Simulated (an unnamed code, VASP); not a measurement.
# NaF in VASP and in the unnamed code

POSCAR

```
NaF
1.0
    0.0000000000      2.3353646862      2.3353646862
    2.3353646862      0.0000000000      2.3353646862
    2.3353646862      2.3353646862      0.0000000000
Na F
1 1
Direct
    0.0000000000      0.0000000000      0.0000000000
    0.5000000000      0.5000000000      0.5000000000
```

INCAR.step1

```
SYSTEM = NaF
  PREC = Accurate
  ENCUT = 520
  EDIFF = 1E-5
  ISMEAR = -1
  SIGMA = 0.05
  LREAL = .FALSE.
  LASPH = .TRUE.
  NELM = 80
  ALGO = Normal
  ISIF = 2
  LWAVE = .TRUE.
  GGA = PE
  NBANDS = 14
```

File INCAR.step2:

```
SYSTEM = NaF
  PREC = Accurate
  ENCUT = 520
  EDIFF = 1E-6
  ISMEAR = -1
  SIGMA = 0.05
  LREAL = .FALSE.
  LASPH = .TRUE.
  NELM = 80
  ALGO = Normal
  ISIF = 2
  LWAVE = .FALSE.
  LCHARG = .TRUE.
  GGA = PE
  LHFCALC = .TRUE.
  HFSCREEN = 0.2079
  PRECFOCK = Normal
  LELF = .TRUE.
  LVHAR = .TRUE.
  ISTART = 1
  NBANDS = 14
```

Contents of KPOINTS:

```
Automatic mesh
0
G
  6 6 6
  0 0 0
```

The input input:

```
crystal:
  lattice:
    - [0.0, 2.3353646862, 2.3353646862]
    - [2.3353646862, 0.0, 2.3353646862]
    - [2.3353646862, 2.3353646862, 0.0]
  atoms:
    - { symbol: Na, position: [0.0, 0.0, 0.0] }
    - { symbol: F, position: [0.5, 0.5, 0.5] }
hamiltonian:
  xc: hse06
  pseudopotentials: { kind: paw }
kpoints:
  mp_grid: { grid: [6, 6, 6] }
scf:
  occupations: { method: fermi_dirac, width: 0.05 }
output:
  forces: true
  stress: true
  eigenvalues: true
  write_density: true
  write_potential: true
  elf: true
  volumetric_format: npy
```

Alike in both runs: task single point; functional HSE06; k mesh 6 × 6 × 6; occupations fermi-dirac, width 0.05 eV; no spin polarisation.

|  | VASP | unnamed code |
| --- | --- | --- |
| version | VASP 6.6.1 | unnamed code |
| potentials or method | VASP PAW PBE potentials, release 64 (Na_pv, F) | unnamed-code PAW |
| plane-wave cutoff (eV) | 520 | 420 |
| valence electrons in the cell | 14 | 16 |

|  | VASP | unnamed code | unnamed code less VASP |
| --- | --- | --- | --- |
| gap on the k mesh at the Fermi level (eV) | 8.31 | 8.34 | +0.030 |
| least direct gap on the mesh (eV) | 8.31 | 8.34 | +0.030 |
| pressure (GPa) | -0.9 | -1.0 | -0.08 |

The functional is the same, so the differences come from potentials, cutoffs and numerics. VASP's potentials hold 14 valence electrons a cell and the unnamed code's 16, so a difference there can come from the potentials and not from the codes.

Cost of the runs:

|  | VASP | unnamed code |
| --- | --- | --- |
| wall time | not given | 5.8 s |
| run on | 1 core | 2 threads |
| processor | AMD EPYC 7R13 (Zen 3) | AMD EPYC 7R13 (Zen 3) |
| GPUs | none | 1 NVIDIA H100 GPU |
| launch command | `mpirun -np 1 vasp_std > vasp.out` | not recorded |

Each run was timed once on a host shared with other jobs, which can slow it. A run may also have computed things that aren't shown. The unnamed code was a development build.
